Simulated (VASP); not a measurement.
Here is a VASP 6.6.1 calculation.

Contents of INCAR:

```
SYSTEM = In2Te2PtSe2
ALGO = Normal
DIPOL = 0.5 0.5 0.495
EDIFF = 1E-6
ENCUT = 400
GGA = PS
GGA_COMPAT = .FALSE.
IDIPOL = 3
ISIF = 2
ISMEAR = 0
IVDW = 13
LASPH = .TRUE.
LCHARG = .FALSE.
LDIPOL = .TRUE.
LREAL = .FALSE.
LWAVE = .FALSE.
NBANDS = 39
NELM = 120
NELMDL = -8
PREC = Accurate
SIGMA = 0.04
```

Contents of KPOINTS:

```
k-points
0
G
  12 12 1
  0 0 0
```

POSCAR

```
In2Te2PtSe2
1.0
    3.9535531859      0.0000000000      0.0000000000
   -1.9767765929      3.4238774942      0.0000000000
    0.0000000000      0.0000000000     26.3400000000
Te Pt Se In
2 1 2 2
Direct
    0.3333333333      0.6666666667      0.2909757813
    0.6666666667      0.3333333333      0.3957208008
    0.0000000000      0.0000000000      0.3435023262
    0.0000000000      0.0000000000      0.5069402701
    0.0000000000      0.0000000000      0.7110332098
    0.6666666667      0.3333333333      0.5567454049
    0.6666666667      0.3333333333      0.6616729435
```

Potentials or basis: VASP PAW PBE potentials, release 64 (Te, Pt, Se, In_d).

Launch:

```bash
$ cat potpaw_PBE.64/Te/POTCAR potpaw_PBE.64/Pt/POTCAR potpaw_PBE.64/Se/POTCAR potpaw_PBE.64/In_d/POTCAR > POTCAR
$ mpirun -np 1 vasp_std > vasp.out
```

(1) What does it give for the largest force?

(2) Estimate the dispersion energy per atom.

(3) Predict the band gap on the k mesh.

Answers

(1) 0.022 eV/Å.

(2) -0.204 eV.

(3) 0.66 eV (least direct gap 0.97 eV).

Caveat: the PAW data sets were made with another functional, which shifts forces and pressure a little; spin-orbit coupling is left out, which moves the levels of the heavy elements.

The PBEsol+D4 single point behind this (7 atoms in its input) needed 6.2 min on one MPI rank of Intel Xeon Platinum 8259CL (Skylake/Cascade Lake). The host was shared, so the time is rough.
